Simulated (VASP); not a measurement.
Here is a VASP 6.6.1 calculation.

The input INCAR:

```
  PREC = Accurate
  ENCUT = 500
  EDIFF = 1E-6
  ISMEAR = 0
  SIGMA = 0.1
  LREAL = F
  LASPH = T
  NELM = 200
  ALGO = Normal
  ISIF = 2
  LWAVE = F
  LCHARG = T
  ISPIN = 2
  MAGMOM = 2 0
  LORBIT = 11
  LMAXMIX = 4
  GGA = PS
  LELF = T
  LVHAR = T
  NBANDS = 24
  GGA_COMPAT = F
```

The input KPOINTS:

```
regular mesh
0
Gamma
  6 6 6
```

Contents of POSCAR:

```
VRu
1.0
    2.9900000000      0.0000000000      0.0000000000
    0.0000000000      2.9900000000      0.0000000000
    0.0000000000      0.0000000000      2.9900000000
V Ru
1 1
Direct
    0.5000000000      0.5000000000      0.5000000000
    0.0000000000      0.0000000000      0.0000000000
```

Potentials or basis: VASP PAW PBE potentials, release 64 (V_sv, Ru_pv).

The run is started by

```sh
$ cat potpaw_PBE.64/V_sv/POTCAR potpaw_PBE.64/Ru_pv/POTCAR > POTCAR
$ mpirun -np 1 vasp_std > vasp.out
```

Task: Predict the site moments.

Result: V +0.18; Ru -0.01 μB.

Task: Predict the pressure.

Result: -5.2 GPa.

Task: What does it give for the net moment?

Result: 0.18 μB per cell.

Caveat: the cell stands under tension; a moment this small can come from the mesh or the smearing; the PAW data sets were made with another functional, which shifts forces and pressure a little.

The PBEsol single point behind this (2 atoms in its input) needed 49 s of wall time on one MPI rank of Intel Xeon 8481C. The host was shared, so the time is rough.
